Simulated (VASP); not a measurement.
The system is NaBeF3.

```
CELL_PARAMETERS angstrom
2.94480 0.00000 0.00000
0.00000 5.11546 0.00000
0.00000 0.00000 9.66494
ATOMIC_POSITIONS crystal
Na 0.00000 0.23182 0.90205
Na 0.00000 0.76818 0.40205
Be 0.50000 0.25176 0.22317
Be 0.50000 0.74824 0.72317
F 0.00000 0.37438 0.28472
F 0.00000 0.62562 0.78472
F 0.50000 0.96974 0.27184
F 0.50000 0.03026 0.77184
F 0.50000 0.30259 0.06875
F 0.50000 0.69741 0.56875
```

```yaml
Program: VASP 6.6.1
Task: relaxation of cell and atoms
Functional: PBE
Potentials_or_basis: VASP PAW PBE potentials, release 64 (Na_pv, Be, F)
Cutoff: 600 eV
k_mesh: 6 × 4 × 2
Occupations: gaussian, width 0.1 eV
Spin: no spin polarisation
```

At the start: pressure 0.0 GPa; volume 14.56 Å³/atom.

**Question.** Where does the relaxation end?

**Answer.** Over 21 steps the energy falls by 3.5 meV/atom and the volume is 15.01 Å³/atom (+3.1 %); space group Pmc2_1 (No. 26, to 0.1 Å) before and after.

The path:
```tsv
step	energy change (eV)	largest force (eV/Å)	pressure (GPa)	volume (Å³)
1	0.0000	0.0906	0.02	145.59
2	-0.0041	0.0696	0.14	145.63
3	-0.0065	0.1822	0.34	145.67
4	-0.0086	0.1446	0.30	145.83
5	-0.0125	0.0888	0.19	146.30
6	-0.0100	0.2553	-0.02	147.23
7	-0.0132	0.1016	0.11	146.60
8	-0.0147	0.1034	0.08	146.82
9	-0.0182	0.1211	-0.04	147.49
10	-0.0211	0.1832	-0.28	148.84
11	-0.0225	0.1539	-0.24	148.96
12	-0.0256	0.0855	-0.15	149.33
13	-0.0259	0.2021	0.02	150.06
14	-0.0268	0.1174	-0.07	149.72
15	-0.0278	0.1020	-0.06	149.74
16	-0.0305	0.0572	-0.05	149.79
17	-0.0329	0.0603	-0.03	149.90
18	-0.0330	0.0747	-0.03	149.91
19	-0.0339	0.0504	0.08	149.87
20	-0.0340	0.0734	0.12	149.85
21	-0.0347	0.0299	0.07	150.06
```

Final structure:
```
Na Be F
1.0
     2.91562    0.00000    0.00000
     0.00000    5.34451    0.00000
     0.00000    0.00000    9.62981
Na Be F
2 2 6
Direct
  0.00000 0.24151 0.89739
  0.00000 0.75849 0.39739
  0.50000 0.25024 0.22380
  0.50000 0.74976 0.72380
  0.00000 0.38052 0.28058
  0.00000 0.61948 0.78058
  0.50000 0.98643 0.28087
  0.50000 0.01357 0.78087
  0.50000 0.28347 0.06788
  0.50000 0.71653 0.56788
```

Time and hardware: the PBE cell relaxation behind this (10 atoms in its input) took 13 min (wall time) on one MPI rank of Intel Xeon 6975P-C (Granite Rapids). The command was `mpirun -np 1 vasp_std > vasp.out`. The host was shared, so the time is rough.
